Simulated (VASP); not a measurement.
# Zr3H in VASP: a series of runs

Zr3H is run at these levels: PBE; tasks: single point.

Everything below comes from runs of VASP 6.6.1. Logs are shortened: lines on timing, memory, paths and dates and some standing lists are left out, and cuts for length are marked.

### Step 1. The cell of the first run

The cell holds a slab with vacuum, 4 atoms: a = 3.096 Å, b = 3.096 Å, c = 21.832 Å, α = 90.00°, β = 90.00°, γ = 109.47°.

### Step 2. Single point, PBE

INCAR reads:

```
SYSTEM = Zr3H
ALGO = Normal
DIPOL = 0.5 0.5 0.347
EDIFF = 1E-6
ENCUT = 400
GGA = PE
GGA_COMPAT = .FALSE.
IDIPOL = 3
ISIF = 2
ISMEAR = 0
LASPH = .TRUE.
LCHARG = .FALSE.
LDIPOL = .TRUE.
LREAL = .FALSE.
LWAVE = .FALSE.
NBANDS = 26
NELM = 120
NELMDL = -8
PREC = Accurate
SIGMA = 0.1
```

KPOINTS reads:

```
k-points
0
G
  9 9 1
  0 0 0
```

POSCAR reads:

```
Zr3H
1.0
    3.0956614539      0.0000000000      0.0000000000
   -1.0318871513      2.9186176084      0.0000000000
    0.0000000000      0.0000000000     21.8321902890
Zr H
3 1
Direct
    0.5000000000      0.5000000000      0.1832156988
    0.0000000000      0.0000000000      0.2941678493
    0.5000000000      0.5000000000      0.4045489789
    1.0000000000      1.0000000000      0.5057756525
```

Potentials or basis: VASP PAW PBE potentials, release 64 (Zr_sv, H).

On the command line:

```
> cat potpaw_PBE.64/Zr_sv/POTCAR potpaw_PBE.64/H/POTCAR > POTCAR
> mpirun -np 1 vasp_std > vasp.out
```

OUTCAR:

```text
SYSTEM = Zr3H
   EDIFF = 1E-6
   ENCUT = 400
   GGA = PE
   ISIF = 2
   ISMEAR = 0
   LASPH = .TRUE.
   LREAL = .FALSE.
   NELM = 120
   NELMDL = -8
   PREC = Accurate

 ion  position               nearest neighbor table
   1  0.500  0.500  0.183-   2 3.01   2 3.01   2 3.50   2 3.50
   2  0.000  0.000  0.294-   3 3.00   3 3.00   1 3.01   1 3.01   3 3.49   3 3.49   1 3.50   1 3.50

   3  0.500  0.500  0.405-   2 3.00   2 3.00   2 3.49   2 3.49
   4  0.000  0.000  0.506-

  LATTYP: Found a base centered orthorhombic cell.
 ALAT       =     3.5745619474
 B/A-ratio  =     1.4142135624
 C/A-ratio  =     6.1076547588

  Lattice vectors:

 A1 = (   3.0956614539,   0.0000000000,   0.0000000000)
 A2 = (  -1.0318871513,   2.9186176084,   0.0000000000)
 A3 = (   0.0000000000,   0.0000000000,  21.8321902890)

Analysis of symmetry for initial positions (statically):
=====================================================================
 Subroutine PRICEL returns:
 Original cell was already a primitive cell.

 Routine SETGRP: Setting up the symmetry group for a
 base centered orthorhombic supercell.

 Subroutine GETGRP returns: Found  4 space group operations
 (whereof  4 operations were pure point group operations)
 out of a pool of  8 trial point group operations.

The static configuration has the point symmetry C_2v.

Analysis of symmetry for dynamics (positions and initial velocities):
=====================================================================
 Subroutine PRICEL returns:
 Original cell was already a primitive cell.

 Routine SETGRP: Setting up the symmetry group for a
 base centered orthorhombic supercell.

 Subroutine GETGRP returns: Found  4 space group operations
 (whereof  4 operations were pure point group operations)
 out of a pool of  8 trial point group operations.

The dynamic configuration has the point symmetry C_2v.

 Subroutine INISYM returns: Found  4 space group operations
 (whereof  4 operations are pure point group operations),
 and found     1 'primitive' translations

----------------------------------------------------------------------------------------

                                     Primitive cell

  volume of cell :     197.2550

  direct lattice vectors                    reciprocal lattice vectors
     3.095661454  0.000000000  0.000000000     0.323032739  0.114209320  0.000000000
    -1.031887151  2.918617608  0.000000000     0.000000000  0.342627961  0.000000000
     0.000000000  0.000000000 21.832190289     0.000000000  0.000000000  0.045803925

  length of vectors
     3.095661454  3.095661454 21.832190289     0.342627961  0.342627961  0.045803925

  position of ions in fractional coordinates (direct lattice)
     0.500000000  0.500000000  0.183215699
     0.000000000  0.000000000  0.294167849
     0.500000000  0.500000000  0.404548979
     0.000000000  0.000000000  0.505775652

  ion indices of the primitive-cell ions
   primitive index   ion index
                 1           1
                 2           2
                 3           3
                 4           4

----------------------------------------------------------------------------------------

 KPOINTS: k-points

Automatic generation of k-mesh.
 Grid dimensions read from file:
 generate k-points for:    9    9    1

 Generating k-lattice:

  Cartesian coordinates                     Fractional coordinates (reciprocal lattice)
     0.035892527  0.012689924  0.000000000     0.111111111  0.000000000  0.000000000
     0.000000000  0.038069773  0.000000000     0.000000000  0.111111111  0.000000000
     0.000000000  0.000000000  0.045803925     0.000000000  0.000000000  1.000000000

  Length of vectors
     0.038069773  0.038069773  0.045803925

  Shift w.r.t. Gamma in fractional coordinates (k-lattice)
     0.000000000  0.000000000  0.000000000

 Subroutine IBZKPT returns following result:
 ===========================================

 Found     25 irreducible k-points:

 Following reciprocal coordinates:
            Coordinates               Weight
  0.000000  0.000000  0.000000      1.000000
  0.111111  0.000000  0.000000      4.000000
  0.222222  0.000000  0.000000      4.000000
  0.333333  0.000000  0.000000      4.000000
  0.444444  0.000000  0.000000      4.000000
  0.111111  0.111111  0.000000      2.000000
[... 16 lines left out ...]
 -0.333333  0.333333  0.000000      2.000000
  0.444444  0.444444  0.000000      2.000000
   k-points           NKPTS =     25   k-points in BZ     NKDIM =     25   number of bands    NBANDS=     26
   number of dos      NEDOS =    301   number of ions     NIONS =      4
   total plane-waves  NPLWV =  57600
   dimension x,y,z NGX =    20 NGY =   20 NGZ =  144
   dimension x,y,z NGXF=    40 NGYF=   40 NGZF=  288
   ions per type =               3   1
   NGX,Y,Z   is equivalent  to a cutoff of  10.74, 10.74, 10.97 a.u.
   NGXF,Y,Z  is equivalent  to a cutoff of  21.48, 21.48, 21.93 a.u.
 SYSTEM =  Zr3H
   PREC   = accura    normal or accurate (medium, high low for compatibility)
   ISTART =      0    job   : 0-new  1-cont  2-samecut
   ICHARG =      2    charge: 1-file 2-atom 10-const
   ISPIN  =      1    spin polarized calculation?
   LNONCOLLINEAR =      F non collinear calculations
   LSORBIT =      F    spin-orbit coupling
   LASPH  =      T    aspherical Exc in radial PAW
   ENCUT  =  400.0 eV  29.40 Ry    5.42 a.u.   5.05  5.05 35.60*2*pi/ulx,y,z
   NELM   =    120;   NELMIN=  2; NELMDL= -8     # of ELM steps
   EDIFF  = 0.1E-05   stopping-criterion for ELM
   LREAL  =      F    real-space projection
   EDIFFG = 0.1E-04   stopping-criterion for IOM
   NSW    =      0    number of steps for IOM
   IBRION =     -1    ionic relax: 0-MD 1-quasi-New 2-CG
   NFREE  =      0    steps in history (QN), initial steepest desc. (CG)
   ISIF   =      2    stress and relaxation
   ISYM   =      2    0-nonsym 1-usesym 2-fastsym
   POTIM  = 0.5000    time-step for ionic-motion
   TEBEG  =    0.0;   TEEND  =   0.0 temperature during run
   PSTRESS=    0.0 pullay stress
   NELECT =      37.0000    total number of electrons
   NUPDOWN=      -1.0000    fix difference up-down
   EMIN   =  10.00;   EMAX   =-10.00  energy-range for DOS
   EFERMI =   0.00;   METHOD = LEGACY
   ISMEAR =     0;   SIGMA  =   0.10  broadening in eV -4-tet -1-fermi 0-gaus
   EFERMI_NEDOS =   21; number of points for ismear=-14 and -15
   IALGO  =     38    algorithm
   IMIX   =      4    mixing-type and parameters
     AMIX     =   0.40;   BMIX     =  1.00
     AMIX_MAG =   1.60;   BMIX_MAG =  1.00
  volume/ion in A,a.u.               =      49.31       332.79
  Fermi-wavevector in a.u.,A,eV,Ry     =   0.937129  1.770917 11.948785  0.878211
  Thomas-Fermi vector in A             =   2.064209
   LORBIT       =      0    0 simple, 1 ext, 2 COOP (PROOUT), +10 PAW based schemes
   GGA     = PE    functional components
   LHFCALC =     F    Hartree Fock is set to
   AEXX    =    0.0000 exact exchange contribution
   IVDW    =     0    specifies the selected vdW correction
   LEPSILON=     F    determine dielectric tensor
   LRPA    =     F    only Hartree local field effects (RPA)
 non-spin polarized calculation
 Gauss-broadening in eV      SIGMA  =   0.10
  energy-cutoff  :      400.00
  volume of cell :      197.25
 maximum number of plane-waves:      3626
   NGX = 11   NGY = 11   NGZ = 71

 dipolmoment           0.000000      0.000000     -0.425810 electrons x Angstroem

 number of electron      37.0000000 magnetization

 dipolmoment           0.000000      0.000000      0.092358 electrons x Angstroem

 Free energy of the ion-electron system (eV)
  ---------------------------------------------------
  ext. energy  EPLUGINS =         0.00000000
  ---------------------------------------------------
  free energy    TOTEN  =       -26.39141326 eV

  energy without entropy =      -26.35447261  energy(sigma->0) =      -26.37294293

 E-fermi :  -0.0037     XC(G=0):  -5.0330

 val. band max:       -0.0081035443   @ k =   0.4444   0.3333   0.0000
 cond. band min:      -0.0001027053   @ k =   0.2222   0.1111   0.0000
 fundamental gap:      0.0080008390
 Fermi energy:        -0.0036604591

 k-point     1 :       0.0000    0.0000    0.0000
  band No.  band energies     occupation
      1     -48.8669      2.00000
      2     -48.6640      2.00000
      3     -48.1292      2.00000
      4     -27.1163      2.00000
      5     -26.8532      2.00000
      6     -26.5436      2.00000
[... 18 lines left out ...]
     25       3.0973      0.00000
     26       3.3424      0.00000

 k-point     2 :       0.1111    0.0000    0.0000
  band No.  band energies     occupation
      1     -48.8571      2.00000
      2     -48.6540      2.00000
      3     -48.1208      2.00000
      4     -27.0934      2.00000
      5     -26.8551      2.00000
      6     -26.5986      2.00000
[... 18 lines left out ...]
     25       2.8988      0.00000
     26       3.1659      0.00000

 k-point     3 :       0.2222    0.0000    0.0000
  band No.  band energies     occupation
      1     -48.8322      2.00000
      2     -48.6285      2.00000
      3     -48.0993      2.00000
      4     -27.0424      2.00000
      5     -26.8806      2.00000
      6     -26.7703      2.00000
[... 572 lines left out ...]
 k-point    23 :      -0.3333    0.3333    0.0000
  band No.  band energies     occupation
      1     -48.7630      2.00000
      2     -48.5584      2.00000
      3     -48.0276      2.00000
      4     -27.0444      2.00000
      5     -26.9380      2.00000
      6     -26.8639      2.00000
[... 18 lines left out ...]
     25       3.0917      0.00000
     26       3.2510      0.00000

 k-point    24 :       0.4444    0.4444    0.0000
  band No.  band energies     occupation
      1     -48.7304      2.00000
      2     -48.5252      2.00000
      3     -47.9965      2.00000
      4     -27.2190      2.00000
      5     -27.0435      2.00000
      6     -26.9154      2.00000
[... 18 lines left out ...]
     25       4.0965      0.00000
     26       4.6545      0.00000

 [... further k-points ...]

------------------------ aborting loop because EDIFF is reached ----------------------------------------

 vacuum level on the upper side and lower side of the slab       (xc-potential included)         0.673        -1.121

  FORCE on cell =-STRESS in cart. coord.  units (eV):
  Direction    XX          YY          ZZ          XY          YZ          ZX
  --------------------------------------------------------------------------------------
  -------------------------------------------------------------------------------------
  Total       -1.8701976     -1.7126448     -3.5049357      0.2228133      0.0000000      0.0000000
  in kB      -15.1904317    -13.9107302    -28.4683745      1.8097712      0.0000000      0.0000000
  external PRESSURE =     -19.1898455 kB  Pullay stress =       0.0000000 kB

 VOLUME and BASIS-vectors are now :
 -----------------------------------------------------------------------------
  energy-cutoff  :      400.00
  volume of cell :      197.25
      direct lattice vectors                 reciprocal lattice vectors
     3.095661454  0.000000000  0.000000000     0.323032739  0.114209320  0.000000000
    -1.031887151  2.918617608  0.000000000     0.000000000  0.342627961  0.000000000
     0.000000000  0.000000000 21.832190289     0.000000000  0.000000000  0.045803925

 POSITION                                       TOTAL-FORCE (eV/Angst)
 -----------------------------------------------------------------------------------
      1.03189      1.45931      4.00000         0.000000      0.000000      0.027504
      0.00000      0.00000      6.42233         0.000000      0.000000     -0.324364
      1.03189      1.45931      8.83219        -0.000000      0.000000      2.111587
      0.00000      0.00000     11.04219        -0.000000      0.000000     -1.814727
 -----------------------------------------------------------------------------------
    total drift:                               -0.000000     -0.000000     -0.000082

  FREE ENERGIE OF THE ION-ELECTRON SYSTEM (eV)
  ---------------------------------------------------
  free  energy   TOTEN  =       -26.3914132630 eV

  energy  without entropy=      -26.3544726052  energy(sigma->0) =      -26.37294293

 vacuum level on the upper side and lower side of the slab         5.748         3.875
```

Run time: 3.7 min. Hardware: 1 thread of Intel Xeon 8481C, shared host; peak memory 0.26 GiB.

What came out:

* Free energy: -26.3914 eV
* Largest force: 2.112 eV/Å
* Band gap on the k mesh: zero (an odd number of electrons rules out a gap without spin polarisation)

Forces on the atoms (eV/Å):
```
Zr   0.000  0.000  0.028
Zr   0.000  0.000 -0.324
Zr   0.000  0.000  2.112
H    0.000  0.000 -1.815
```

Levels at points of the mesh, in eV from the Fermi level:
| k point | band 16 | band 17 | band 18 | band 19 | band 20 | band 21 | band 22 | band 23 |
| --- | --- | --- | --- | --- | --- | --- | --- | --- |
| (0.00, 0.00, 0.00) | -2.08 | -0.63 | -0.07 | 0.03 | 0.96 | 1.22 | 1.33 | 1.44 |

### Step 3. Single point, PBE

INCAR reads:

```
SYSTEM = Zr3H
PREC = Accurate
ENCUT = 400
EDIFF = 1E-6
ISMEAR = 0
SIGMA = 0.1
LREAL = .FALSE.
LASPH = .TRUE.
NELM = 120
ALGO = Normal
ISIF = 2
LWAVE = .FALSE.
LCHARG = .FALSE.
LDIPOL = .TRUE.
IDIPOL = 3
DIPOL = 0.5 0.5 0.328
GGA = PE
NBANDS = 26
GGA_COMPAT = .FALSE.
NELMDL = -8
```

KPOINTS reads:

```
Automatic mesh
0
G
  9 9 1
  0 0 0
```

POSCAR, as its differences from that of step 2:

```diff
@@ -11,2 +11,2 @@
     0.5000000000      0.5000000000      0.4045489789
-    1.0000000000      1.0000000000      0.5057756525
+    1.0000000000      1.0000000000      0.4315732945
```

Potentials or basis: VASP PAW PBE potentials, release 64 (Zr_sv, H).

On the command line:

```
> cat potpaw_PBE.64/Zr_sv/POTCAR potpaw_PBE.64/H/POTCAR > POTCAR
> mpirun -np 1 vasp_std > vasp.out
```

It took 2.3 min on 1 thread of Intel Xeon (Emerald Rapids), shared host; peak memory 0.26 GiB.

The run converged. Its results:

```
Free energy            : -27.6160 eV
Largest force          : 0.830 eV/Å
Band gap on the k mesh : zero (an odd number of electrons rules out a gap without spin polarisation)
```

Forces on the atoms (eV/Å):
```
Zr   0.000  0.000  0.083
Zr   0.000  0.000 -0.377
Zr   0.000  0.000 -0.535
H    0.000  0.000  0.830
```

Levels at points of the mesh, in eV from the Fermi level:
```
           k point  band 15  band 16  band 17  band 18  band 19  band 20  band 21  band 22  band 23  band 24
(0.00, 0.00, 0.00)    -3.07    -0.60    -0.28    -0.05    -0.01     0.97     0.97     1.29     1.45     2.07
```

The gap in the log of VASP goes by the Fermi energy; the results here count the filled bands.